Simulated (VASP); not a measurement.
# AlAs5 (P-3m1) in VASP: further runs

AlAs5 is run at these levels: PBE; tasks: single point.

Program: VASP 6.6.1. These are calculated values, not measurements. Logs are shortened: lines on timing, memory, paths and dates and some standing lists are left out, and cuts for length are marked.

## (1) The cell of the first run

Symmetry: P-3m1, No. 164, trigonal system. Conventional cell: a = 3.873 Å, b = 3.873 Å, c = 22.139 Å, α = 90.00°, β = 90.00°, γ = 120.00°. Al (site symmetry 3m) has 4 As at 2.42 to 2.69 Å and 3 Al at 2.85 Å within 3.2 Å. Within 3.4 Å of As (site symmetry 3m) lie 6 As at 2.57 to 3.17 Å. Within 3.4 Å of As (site symmetry 3m) lie 6 As at 2.57 to 3.17 Å. As (site symmetry 3m) has 4 Al at 2.42 to 2.69 Å within 3.2 Å. Within 3.4 Å of As (site symmetry 3m) lie 3 As at 2.58 Å. Within 3.4 Å of As (site symmetry 3m) lie 6 As at 2.58 to 3.17 Å.

## (2) Single point, PBE

INCAR

```
  PREC = Accurate
  ENCUT = 500
  EDIFF = 1E-6
  ISMEAR = 0
  SIGMA = 0.2
  LREAL = False
  LASPH = True
  NELM = 120
  ALGO = Normal
  ISIF = 2
  LWAVE = False
  LCHARG = False
  GGA = PE
  NBANDS = 40
  GGA_COMPAT = False
```

KPOINTS

```
Automatic mesh
0
Gamma
  6 6 1
```

POSCAR

```
AlAs5
1.0
    3.8733184248      0.0000000000      0.0000000000
   -1.9366592124      3.3543921529      0.0000000000
    0.0000000000      0.0000000000     22.1394204985
Al As
2 10
Direct
    0.3333333333      0.6666666667      0.0398008670
    0.6666666667      0.3333333333      0.9601991330
    0.0000000000      0.0000000000      0.3918455483
    0.3333333333      0.6666666667      0.4491207481
    0.0000000000      0.0000000000      0.6081544517
    0.6666666667      0.3333333333      0.5508792519
    0.6666666667      0.3333333333      0.0817250610
    0.3333333333      0.6666666667      0.2319892521
    0.3333333333      0.6666666667      0.9182749390
    0.6666666667      0.3333333333      0.7680107479
    0.3333333333      0.6666666667      0.7098062839
    0.6666666667      0.3333333333      0.2901937161
```

Potentials or basis: VASP PAW PBE potentials, release 64 (Al, As).

Launch:

```bash
> cat potpaw_PBE.64/Al/POTCAR potpaw_PBE.64/As/POTCAR > POTCAR
> mpirun -np 1 vasp_std > vasp.out
```

OUTCAR:

```text
PREC = Accurate
   ENCUT = 500
   EDIFF = 1E-6
   ISMEAR = 0
   LREAL = False
   LASPH = True
   NELM = 120
   ISIF = 2
   GGA = PE

 ion  position               nearest neighbor table
   1  0.333  0.667  0.040-   7 2.42   7 2.42   7 2.42   9 2.69   2 2.85   2 2.85   2 2.85
   2  0.667  0.333  0.960-   9 2.42   9 2.42   9 2.42   7 2.69   1 2.85   1 2.85   1 2.85
   3  0.000  0.000  0.392-   4 2.57   4 2.57   4 2.57
   4  0.333  0.667  0.449-   3 2.57   3 2.57   3 2.57
   5  0.000  0.000  0.608-   6 2.57   6 2.57   6 2.57
   6  0.667  0.333  0.551-   5 2.57   5 2.57   5 2.57
   7  0.667  0.333  0.082-   1 2.42   1 2.42   1 2.42   2 2.69
   8  0.333  0.667  0.232-  12 2.58  12 2.58  12 2.58
   9  0.333  0.667  0.918-   2 2.42   2 2.42   2 2.42   1 2.69
  10  0.667  0.333  0.768-  11 2.58  11 2.58  11 2.58
  11  0.333  0.667  0.710-  10 2.58  10 2.58  10 2.58
  12  0.667  0.333  0.290-   8 2.58   8 2.58   8 2.58

  LATTYP: Found a hexagonal cell.
 ALAT       =     3.8733184248
 C/A-ratio  =     5.7158792721

  Lattice vectors:

 A1 = (   3.8733184248,   0.0000000000,   0.0000000000)
 A2 = (  -1.9366592124,   3.3543921529,   0.0000000000)
 A3 = (   0.0000000000,   0.0000000000,  22.1394204985)

Analysis of symmetry for initial positions (statically):
=====================================================================
 Subroutine PRICEL returns:
 Original cell was already a primitive cell.

 Routine SETGRP: Setting up the symmetry group for a
 hexagonal supercell.

 Subroutine GETGRP returns: Found 12 space group operations
 (whereof 12 operations were pure point group operations)
 out of a pool of 24 trial point group operations.

The static configuration has the point symmetry D_3d.

Analysis of symmetry for dynamics (positions and initial velocities):
=====================================================================
 Subroutine PRICEL returns:
 Original cell was already a primitive cell.

 Routine SETGRP: Setting up the symmetry group for a
 hexagonal supercell.

 Subroutine GETGRP returns: Found 12 space group operations
 (whereof 12 operations were pure point group operations)
 out of a pool of 24 trial point group operations.

The dynamic configuration has the point symmetry D_3d.

 Subroutine INISYM returns: Found 12 space group operations
 (whereof 12 operations are pure point group operations),
 and found     1 'primitive' translations

----------------------------------------------------------------------------------------

                                     Primitive cell

  volume of cell :     287.6493

  direct lattice vectors                    reciprocal lattice vectors
     3.873318425  0.000000000  0.000000000     0.258176553  0.149058302  0.000000000
    -1.936659212  3.354392153  0.000000000     0.000000000  0.298116605  0.000000000
     0.000000000  0.000000000 22.139420499     0.000000000  0.000000000  0.045168301

  length of vectors
     3.873318425  3.873318425 22.139420499     0.298116605  0.298116605  0.045168301

  position of ions in fractional coordinates (direct lattice)
     0.333333333  0.666666667  0.039800867
     0.666666667  0.333333333  0.960199133
     0.000000000  0.000000000  0.391845548
     0.333333333  0.666666667  0.449120748
     0.000000000  0.000000000  0.608154452
     0.666666667  0.333333333  0.550879252
     0.666666667  0.333333333  0.081725061
     0.333333333  0.666666667  0.231989252
     0.333333333  0.666666667  0.918274939
     0.666666667  0.333333333  0.768010748
     0.333333333  0.666666667  0.709806284
     0.666666667  0.333333333  0.290193716

  ion indices of the primitive-cell ions
   primitive index   ion index
                 1           1
                 2           2
                 3           3
                 4           4
                 5           5
                 6           6
                 7           7
                 8           8
                 9           9
                10          10
                11          11
                12          12

----------------------------------------------------------------------------------------

 KPOINTS: Automatic mesh

Automatic generation of k-mesh.
 Grid dimensions read from file:
 generate k-points for:    6    6    1

 Generating k-lattice:

  Cartesian coordinates                     Fractional coordinates (reciprocal lattice)
     0.043029426  0.024843050  0.000000000     0.166666667 -0.000000000  0.000000000
     0.000000000  0.049686101  0.000000000     0.000000000  0.166666667  0.000000000
     0.000000000  0.000000000  0.045168301     0.000000000  0.000000000  1.000000000

  Length of vectors
     0.049686101  0.049686101  0.045168301

  Shift w.r.t. Gamma in fractional coordinates (k-lattice)
     0.000000000  0.000000000  0.000000000

 Subroutine IBZKPT returns following result:
 ===========================================

 Found      7 irreducible k-points:

 Following reciprocal coordinates:
            Coordinates               Weight
  0.000000  0.000000  0.000000      1.000000
  0.166667  0.000000  0.000000      6.000000
  0.333333  0.000000  0.000000      6.000000
  0.500000  0.000000  0.000000      3.000000
  0.166667  0.166667  0.000000      6.000000
  0.333333  0.166667  0.000000     12.000000
  0.333333  0.333333  0.000000      2.000000
   k-points           NKPTS =      7   k-points in BZ     NKDIM =      7   number of bands    NBANDS=     40
   number of dos      NEDOS =    301   number of ions     NIONS =     12
   total plane-waves  NPLWV = 127008
   dimension x,y,z NGX =    28 NGY =   28 NGZ =  162
   dimension x,y,z NGXF=    56 NGYF=   56 NGZF=  324
   ions per type =               2  10
   NGX,Y,Z   is equivalent  to a cutoff of  12.02, 12.02, 12.16 a.u.
   NGXF,Y,Z  is equivalent  to a cutoff of  24.04, 24.04, 24.33 a.u.
 SYSTEM =  unknown system
   PREC   = accura    normal or accurate (medium, high low for compatibility)
   ISTART =      0    job   : 0-new  1-cont  2-samecut
   ICHARG =      2    charge: 1-file 2-atom 10-const
   ISPIN  =      1    spin polarized calculation?
   LNONCOLLINEAR =      F non collinear calculations
   LSORBIT =      F    spin-orbit coupling
   LASPH  =      T    aspherical Exc in radial PAW
   ENCUT  =  500.0 eV  36.75 Ry    6.06 a.u.   7.06  7.06 40.37*2*pi/ulx,y,z
   NELM   =    120;   NELMIN=  2; NELMDL= -5     # of ELM steps
   EDIFF  = 0.1E-05   stopping-criterion for ELM
   LREAL  =      F    real-space projection
   EDIFFG = 0.1E-04   stopping-criterion for IOM
   NSW    =      0    number of steps for IOM
   IBRION =     -1    ionic relax: 0-MD 1-quasi-New 2-CG
   NFREE  =      0    steps in history (QN), initial steepest desc. (CG)
   ISIF   =      2    stress and relaxation
   ISYM   =      2    0-nonsym 1-usesym 2-fastsym
   POTIM  = 0.5000    time-step for ionic-motion
   TEBEG  =    0.0;   TEEND  =   0.0 temperature during run
   PSTRESS=    0.0 pullay stress
   NELECT =      56.0000    total number of electrons
   NUPDOWN=      -1.0000    fix difference up-down
   EMIN   =  10.00;   EMAX   =-10.00  energy-range for DOS
   EFERMI =   0.00;   METHOD = LEGACY
   ISMEAR =     0;   SIGMA  =   0.20  broadening in eV -4-tet -1-fermi 0-gaus
   EFERMI_NEDOS =   21; number of points for ismear=-14 and -15
   IALGO  =     38    algorithm
   IMIX   =      4    mixing-type and parameters
     AMIX     =   0.40;   BMIX     =  1.00
     AMIX_MAG =   1.60;   BMIX_MAG =  1.00
  volume/ion in A,a.u.               =      23.97       161.76
  Fermi-wavevector in a.u.,A,eV,Ry     =   0.948818  1.793007 12.248730  0.900256
  Thomas-Fermi vector in A             =   2.077043
   LORBIT       =      0    0 simple, 1 ext, 2 COOP (PROOUT), +10 PAW based schemes
   GGA     = PE    functional components
   LHFCALC =     F    Hartree Fock is set to
   AEXX    =    0.0000 exact exchange contribution
   IVDW    =     0    specifies the selected vdW correction
   LEPSILON=     F    determine dielectric tensor
   LRPA    =     F    only Hartree local field effects (RPA)
 non-spin polarized calculation
 Gauss-broadening in eV      SIGMA  =   0.20
  energy-cutoff  :      500.00
  volume of cell :      287.65
 maximum number of plane-waves:      7326
   NGX = 15   NGY = 15   NGZ = 81

 number of electron      55.9999999 magnetization

 Free energy of the ion-electron system (eV)
  ---------------------------------------------------
  ext. energy  EPLUGINS =         0.00000000
  ---------------------------------------------------
  free energy    TOTEN  =       -55.22108403 eV

  energy without entropy =      -55.18366868  energy(sigma->0) =      -55.20237635

 E-fermi :   4.2693     XC(G=0):  -9.2011

 val. band max:        4.2163538051   @ k =   0.1667   0.0000   0.0000
 cond. band min:       4.2888243754   @ k =   0.5000   0.0000   0.0000
 fundamental gap:      0.0724705703
 Fermi energy:         4.2693012393

 k-point     1 :       0.0000    0.0000    0.0000
  band No.  band energies     occupation
      1     -10.0744      2.00000
      2      -9.7395      2.00000
      3      -9.3241      2.00000
      4      -9.0187      2.00000
      5      -8.6749      2.00000
      6      -7.5189      2.00000
[... 32 lines left out ...]
     39       6.3934      0.00000
     40       6.9152      0.00000

 k-point     2 :       0.1667    0.0000    0.0000
  band No.  band energies     occupation
      1      -9.7599      2.00000
      2      -9.4324      2.00000
      3      -9.0283      2.00000
      4      -8.7342      2.00000
      5      -8.4026      2.00000
      6      -7.3009      2.00000
[... 32 lines left out ...]
     39       7.3321      0.00000
     40       7.4694      0.00000

 k-point     3 :       0.3333    0.0000    0.0000
  band No.  band energies     occupation
      1      -8.8537      2.00000
      2      -8.5596      2.00000
      3      -8.2083      2.00000
      4      -7.9722      2.00000
      5      -7.6821      2.00000
      6      -6.8092      2.00000
[... 32 lines left out ...]
     39       7.4477      0.00000
     40       7.7013      0.00000

 k-point     4 :       0.5000    0.0000    0.0000
  band No.  band energies     occupation
      1      -7.7096      2.00000
      2      -7.7003      2.00000
      3      -7.5378      2.00000
      4      -7.5299      2.00000
      5      -7.0895      2.00000
      6      -6.6079      2.00000
[... 32 lines left out ...]
     39       7.2258      0.00000
     40       7.4507      0.00000

 k-point     5 :       0.1667    0.1667    0.0000
  band No.  band energies     occupation
      1      -9.1459      2.00000
      2      -8.8372      2.00000
      3      -8.4622      2.00000
      4      -8.1984      2.00000
      5      -7.8998      2.00000
      6      -6.9375      2.00000
[... 32 lines left out ...]
     39       7.4402      0.00000
     40       7.7138      0.00000

 k-point     6 :       0.3333    0.1667    0.0000
  band No.  band energies     occupation
      1      -8.0154      2.00000
      2      -7.7778      2.00000
      3      -7.5148      2.00000
      4      -7.3814      2.00000
      5      -7.1407      2.00000
      6      -6.5840      2.00000
[... 32 lines left out ...]
     39       7.6666      0.00000
     40       7.8936      0.00000

 k-point     7 :       0.3333    0.3333    0.0000
  band No.  band energies     occupation
      1      -6.8156      2.00000
      2      -6.7781      2.00000
      3      -6.7781      2.00000
      4      -6.6955      2.00000
      5      -6.6945      2.00000
      6      -6.6945      2.00000
[... 32 lines left out ...]
     39       8.6489      0.00000
     40       8.6489      0.00000

------------------------ aborting loop because EDIFF is reached ----------------------------------------

  FORCE on cell =-STRESS in cart. coord.  units (eV):
  Direction    XX          YY          ZZ          XY          YZ          ZX
  --------------------------------------------------------------------------------------
  -------------------------------------------------------------------------------------
  Total        0.4005511      0.4005511     -0.4060555      0.0000000     -0.0000000      0.0000000
  in kB        2.2310288      2.2310288     -2.2616878      0.0000000     -0.0000000      0.0000000
  external PRESSURE =       0.7334566 kB  Pullay stress =       0.0000000 kB

 VOLUME and BASIS-vectors are now :
 -----------------------------------------------------------------------------
  energy-cutoff  :      500.00
  volume of cell :      287.65
      direct lattice vectors                 reciprocal lattice vectors
     3.873318425  0.000000000  0.000000000     0.258176553  0.149058302  0.000000000
    -1.936659212  3.354392153  0.000000000     0.000000000  0.298116605  0.000000000
     0.000000000  0.000000000 22.139420499     0.000000000  0.000000000  0.045168301

 POSITION                                       TOTAL-FORCE (eV/Angst)
 -----------------------------------------------------------------------------------
     -0.00000      2.23626      0.88117        -0.000000     -0.000000     -0.007532
      1.93666      1.11813     21.25825         0.000000      0.000000      0.007532
      0.00000      0.00000      8.67523        -0.000000     -0.000000     -0.020105
     -0.00000      2.23626      9.94327         0.000000     -0.000000      0.017891
      0.00000      0.00000     13.46419         0.000000      0.000000      0.020105
      1.93666      1.11813     12.19615         0.000000      0.000000     -0.017891
      1.93666      1.11813      1.80935         0.000000     -0.000000      0.031140
     -0.00000      2.23626      5.13611        -0.000000     -0.000000      0.081725
     -0.00000      2.23626     20.33008        -0.000000      0.000000     -0.031140
      1.93666      1.11813     17.00331        -0.000000      0.000000     -0.081725
     -0.00000      2.23626     15.71470         0.000000     -0.000000      0.060591
      1.93666      1.11813      6.42472        -0.000000      0.000000     -0.060591
 -----------------------------------------------------------------------------------
    total drift:                                0.000000     -0.000000      0.000000

  FREE ENERGIE OF THE ION-ELECTRON SYSTEM (eV)
  ---------------------------------------------------
  free  energy   TOTEN  =       -55.2210840267 eV

  energy  without entropy=      -55.1836686814  energy(sigma->0) =      -55.20237635
```

Wall time 2.4 min (1 thread of Intel Xeon 8481C, shared host); peak memory 0.36 GiB.

Results:

| Property | Result |
| --- | --- |
| Free energy | -55.2211 eV |
| Pressure | 0.1 GPa |
| Largest force | 0.082 eV/Å |
| Band gap on the k mesh | 0.07 eV (least direct gap 0.46 eV) |

Forces on the atoms (eV/Å):
```
Al   0.000  0.000 -0.008
Al   0.000  0.000  0.008
As   0.000  0.000 -0.020
As   0.000  0.000  0.018
As   0.000  0.000  0.020
As   0.000  0.000 -0.018
As   0.000  0.000  0.031
As   0.000  0.000  0.082
As   0.000  0.000 -0.031
As   0.000  0.000 -0.082
As   0.000  0.000  0.061
As   0.000  0.000 -0.061
```

Levels at points of the mesh, in eV from the valence-band top:
| k point | band 26 | band 27 | band 28 | band 29 | band 30 | band 31 |
| --- | --- | --- | --- | --- | --- | --- |
| (0.00, 0.00, 0.00) | -0.59 | -0.59 | -0.40 | 0.17 | 0.97 | 0.97 |
| (0.50, 0.00, 0.00) | -1.87 | -1.70 | -0.98 | 0.07 | 0.59 | 1.11 |

Caveat: this functional lacks dispersion, which binds layers or chains, so the pressure and a relaxed spacing across them are unreliable.

(Continued in part 2 of 2.)

The gap in the log of VASP goes by the Fermi energy; the results here count the filled bands.